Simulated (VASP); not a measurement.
Here is a VASP 6.6.1 calculation.

The input POSCAR:

```
NaF
1.0
    0.0000000000      2.5312613630      2.5312613630
    2.5312613630      0.0000000000      2.5312613630
    2.5312613630      2.5312613630      0.0000000000
Na F
1 1
Direct
    0.0000000000      0.0000000000      0.0000000000
    0.2500000000      0.2500000000      0.2500000000
```

Contents of INCAR.step1:

```
  PREC = Accurate
  ENCUT = 500
  EDIFF = 1E-8
  ISMEAR = 0
  SIGMA = 0.01
  LREAL = False
  LASPH = True
  NELM = 80
  ALGO = Normal
  LWAVE = True
  LCHARG = False
  GGA = PE
```

INCAR.step2

```
  PREC = Accurate
  ENCUT = 500
  EDIFF = 1E-8
  ISMEAR = 0
  SIGMA = 0.01
  LREAL = False
  LASPH = True
  NELM = 1
  ALGO = Exact
  LWAVE = True
  LCHARG = False
  GGA = PE
  NBANDS = 51
  LOPTICS = True
  ISTART = 1
```

Contents of INCAR.step3:

```
  PREC = Accurate
  ENCUT = 500
  EDIFF = 1E-8
  ISMEAR = 0
  SIGMA = 0.01
  LREAL = False
  LASPH = True
  ALGO = EVGW0
  LWAVE = False
  LCHARG = False
  GGA = PE
  NELMGW = 1
  NBANDS = 51
  ENCUTGW = 150.0
  NOMEGA = 48
  PRECFOCK = Fast
  ISTART = 1
  NBANDSGW = 16
```

Contents of KPOINTS:

```
regular mesh
0
Gamma
  6 6 6
```

Potentials or basis: VASP PAW PBE potentials, release 64 (Na_sv_GW, F_GW).

Command:

```console
$ cat potpaw_PBE.64/Na_sv_GW/POTCAR potpaw_PBE.64/F_GW/POTCAR > POTCAR
$ cp INCAR.step1 INCAR
$ mpirun -np 1 vasp_std > vasp.out
$ cp INCAR.step2 INCAR
$ mpirun -np 1 vasp_std > vasp.out
$ cp INCAR.step3 INCAR
$ mpirun -np 1 vasp_std > vasp.out
```

(1) Predict the quasiparticle gap.

(2) Estimate the least direct quasiparticle gap.

(3) Estimate the band gap on the k mesh, mean-field level.

## Answers

(1) 9.72 eV.

(2) 9.72 eV.

(3) 5.63 eV, direct.

Caveat: bands, screening cutoff and mesh are small and nothing is extrapolated, so the quasiparticle values aren't converged.

Time and hardware: the VASP run behind this (2 atoms in its input) needed 7.4 min of wall time on one MPI rank of Intel Xeon 8259CL. The host was shared, so the time is rough.
